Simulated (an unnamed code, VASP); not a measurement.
## Zr: VASP beside the unnamed code

```xyz
2
Lattice="3.2320 -0.0323 -0.0323 -1.6440 2.8152 -0.0118 -0.0515 -0.0515 5.1470" Properties=species:S:1:pos:R:3 pbc="T T T"
Zr   -0.0315    1.8531    1.2681
Zr    1.5681    0.8782    3.8348
```

Change from the starting cell: equal xy, yz and zx shear strains of -2 %, crystal datasets.

Alike in both runs: task electric field gradients; functional PBE; k mesh 13 × 13 × 7; occupations fermi-dirac, width 0.08 eV; no spin polarisation.

|  | VASP | unnamed code |
| --- | --- | --- |
| version | VASP 6.6.1 | unnamed code |
| potentials or method | VASP PAW PBE potentials, release 64 (Zr_sv), cutoff 520 eV | all-electron PAW with datasets made for the crystal, scalar-relativistic |

|  | VASP | unnamed code | unnamed code less VASP |
| --- | --- | --- | --- |
| pressure (GPa) | 0.5 | 0.5 | +0.01 |
| traceless stress, the component that is largest in VASP (GPa) | 0.97 | 0.97 | -0.002 |
| rms of the force components (eV/Å) | 0.025 | 0.025 | 0.0000 |
| size of Vzz on the site where it differs most (V/Å²) | 42.7 | 43.1 | +0.33 |

Atom by atom the forces differ by 0.000 eV/Å (rms over components). The unnamed code ran all-electron here, and VASP with PAW potentials.

Run times:

|  | VASP | unnamed code |
| --- | --- | --- |
| wall time | not given | 61 s |
| run on | 1 core | 1 thread |
| processor | Intel Xeon Platinum 8259CL (Skylake/Cascade Lake) | Arm Neoverse V2 |
| launch command | `mpirun -np 1 vasp_std > vasp.out` | `dft run input.yaml --threads 1 --pin off --max-ram 3072MiB --backend cpu --events-out ev --progress --plain --runs-dir out` |

Each time is that of a single run on a host shared with other jobs, which can slow it. A run may also have computed things that aren't shown. The unnamed code was a development build.
